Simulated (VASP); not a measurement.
A run of VASP 6.6.1 is set up as follows.

Contents of INCAR:

```
PREC = Accurate ; ENCUT = 520
EDIFF = 1E-6 ; ISMEAR = -1
SIGMA = 0.05 ; LREAL = F
LASPH = T ; NELM = 150
ALGO = Normal ; ISIF = 2
LWAVE = F ; LCHARG = F
ISPIN = 2 ; MAGMOM = 0.8 0.8
LORBIT = 11 ; LMAXMIX = 4
GGA = RE ; NBANDS = 21
ISYM = 0 ; KPAR = 4
```

The input KPOINTS:

```
regular mesh
0
Gamma
  15 15 10
```

The input POSCAR:

```
Ni
1.0
   -1.3840129910      1.6811670870      1.2336292404
    1.6811670870     -1.3840129910      1.2336292404
    2.8668294151      2.8668294151     -0.6893909693
Ni
2
Direct
    0.0416460737      0.9583539263      1.0000000000
    0.7083539263      0.2916460737      0.5000000000
```

Potentials or basis: VASP PAW PBE potentials, release 64 (Ni).

Command:

```console
$ cat potpaw_PBE.64/Ni/POTCAR > POTCAR
$ mpirun -np 4 vasp_std > vasp.out
```

Question: What does it give for the pressure?

Answer: 0.1 GPa.

Question: What does it give for the site moments?

Answer: Ni +0.66 μB.

Question: Predict the net moment.

Answer: 1.30 μB per cell.

Stress tensor (GPa, compression positive):
```
 0.07 -0.05  0.00
-0.05  0.07  0.00
 0.00  0.00  0.11
```

Caveat: the PAW data sets were made with another functional, which shifts forces and pressure a little.

The revPBE single point behind this (2 atoms in its input) took 3.8 min of wall time on 4 MPI ranks of Intel Xeon Platinum 8259CL (Skylake/Cascade Lake). The host was shared with other jobs.
